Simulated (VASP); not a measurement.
Here is a VASP 6.6.1 calculation.

INCAR

```
SYSTEM = CuO
  ALGO = Normal
  EDIFF = 1E-6
  ENCUT = 600
  GGA = PS
  GGA_COMPAT = .FALSE.
  ISIF = 2
  ISMEAR = 0
  LASPH = .TRUE.
  LCHARG = .FALSE.
  LDAU = .TRUE.
  LDAUJ = 0 0
  LDAUL = 2 -1
  LDAUPRINT = 1
  LDAUTYPE = 2
  LDAUU = 3 0
  LMAXMIX = 4
  LREAL = .FALSE.
  LWAVE = .FALSE.
  NBANDS = 16
  NELM = 200
  PREC = Accurate
  SIGMA = 0.05
```

File KPOINTS:

```
k-points
0
G
  8 8 7
  0 0 0
```

File POSCAR:

```
CuO
1.0
    2.8363251100      0.0000000000      0.0000000000
   -1.4181625500      2.4563296000      0.0000000000
    0.0000000000      0.0000000000      2.7681127800
Cu O
1 1
Direct
    0.0000000000      0.0000000000      0.0000000000
    0.6666666667      0.3333333333      0.5000000000
```

Potentials or basis: VASP PAW PBE potentials, release 64 (Cu, O).

Command:

```console
$ cat potpaw_PBE.64/Cu/POTCAR potpaw_PBE.64/O/POTCAR > POTCAR
$ mpirun -np 1 vasp_std > vasp.out
```

Q: What does it give for the band gap on the k mesh?

A: Zero (an odd number of electrons rules out a gap without spin polarisation).

Q: What does it give for the pressure?

A: -11.0 GPa.

Eigenvalues of the final occupation matrices:
| site | spin | trace | eigenvalues |
| --- | --- | --- | --- |
| site 1 d | 1 | 4.63 | 0.88 0.88 0.96 0.96 0.96 |
| site 1 d | 2 | 4.63 | 0.88 0.88 0.96 0.96 0.96 |

Caveat: the stress differs along the axes, from -19 to -7 GPa; the PAW data sets were made with another functional, which shifts forces and pressure a little; an odd number of electrons without spin polarisation forces a metal; a magnetic or distorted state may lie lower; U without spin polarisation on a metal has little footing.

The PBEsol+U single point behind this (2 atoms in its input) took 7.4 s (wall time) on one MPI rank of Intel Xeon 8481C. The host was shared, so the time is rough.
